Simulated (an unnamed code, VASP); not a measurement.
**SiO2 in VASP and in the unnamed code**

Contents of INCAR:

```
PREC = Accurate
ENCUT = 520
EDIFF = 1E-7
ISMEAR = 0
SIGMA = 0.05
LREAL = False
LASPH = True
NELM = 100
ALGO = Normal
ISIF = 2
LWAVE = False
LCHARG = False
GGA = CA
NBANDS = 25
```

The input KPOINTS:

```
Automatic mesh
0
Gamma
  6 6 10
```

Contents of POSCAR:

```
SiO2
1.0
    3.9672116400      0.0000000000      0.0000000000
    0.0000000000      3.9672116400      0.0000000000
    0.0000000000      0.0000000000      2.7326153777
Si O
2 4
Direct
    0.5000000000      0.5000000000      0.5000000000
    0.0000000000      0.0000000000      0.0000000000
    0.6944252994      0.6944252994      0.0000000000
    0.1944252994      0.8055747006      0.5000000000
    0.3055747006      0.3055747006      0.0000000000
    0.8055747006      0.1944252994      0.5000000000
```

Input for the unnamed code:

```yaml
crystal:
  lattice:
    - [3.96721164, 0.0, 0.0]
    - [0.0, 3.96721164, 0.0]
    - [0.0, 0.0, 2.7326153777]
  atoms:
    - { symbol: Si, position: [0.5, 0.5, 0.5] }
    - { symbol: Si, position: [0.0, 0.0, 0.0] }
    - { symbol: O, position: [0.6944252994, 0.6944252994, 0.0] }
    - { symbol: O, position: [0.1944252994, 0.8055747006, 0.5] }
    - { symbol: O, position: [0.3055747006, 0.3055747006, 0.0] }
    - { symbol: O, position: [0.8055747006, 0.1944252994, 0.5] }
basis:
  ecutwfc: 520.0
kpoints:
  mp_grid: { grid: [6, 6, 10] }
hamiltonian:
  xc: lda
  pseudopotentials: { kind: paw, paw: { folder: soft_1 } }
scf:
  occupations: { method: gaussian, width: 0.05 }
output:
  forces: true
  stress: true
  eigenvalues: true
```

Alike in both runs: task single point; functional LDA; k mesh 6 × 6 × 10; occupations gaussian, width 0.05 eV; no spin polarisation.

|  | VASP | unnamed code |
| --- | --- | --- |
| version | VASP 6.6.1 | unnamed code |
| potentials or method | VASP PAW LDA potentials, release 64 (Si, O), cutoff 520 eV | scalar-relativistic, plane waves, PAW |
| valence electrons in the cell | 32 | 32 |

The unnamed code gave:

```
gap on the k mesh at the Fermi level (eV)                     : 5.71
least direct gap on the mesh (eV)                             : 5.71
pressure (GPa)                                                : 23.2
traceless stress, the component that is largest in VASP (GPa) : -21.94
rms of the force components (eV/Å)                            : 0.289
```

Q: What did VASP give for the same quantities?

A: gap on the k mesh at the Fermi level (eV): 5.66; least direct gap on the mesh (eV): 5.66; pressure (GPa): 24.5; traceless stress, the component that is largest in VASP (GPa): -21.59; rms of the force components (eV/Å): 0.290.

LDA's correlation is that of Perdew and Zunger in VASP and of Perdew and Wang (1992) in the unnamed code. Atom by atom the forces differ by 0.001 eV/Å (rms over components).

How long it took:

|  | VASP | unnamed code |
| --- | --- | --- |
| wall time | not given | 4.6 s |
| run on | 1 core | 2 threads |
| processor | Intel Xeon 6975P-C | Arm Neoverse N1 |
| launch command | `mpirun -np 1 vasp_std > vasp.out` | `dft run input.yaml --threads 2 --pin off --max-ram 4096MiB --backend cpu --events-out ev --progress --plain --runs-dir out` |

Each run was timed once on a shared host, so it is rough. A time includes anything else that the run computed. The unnamed code was a development build.
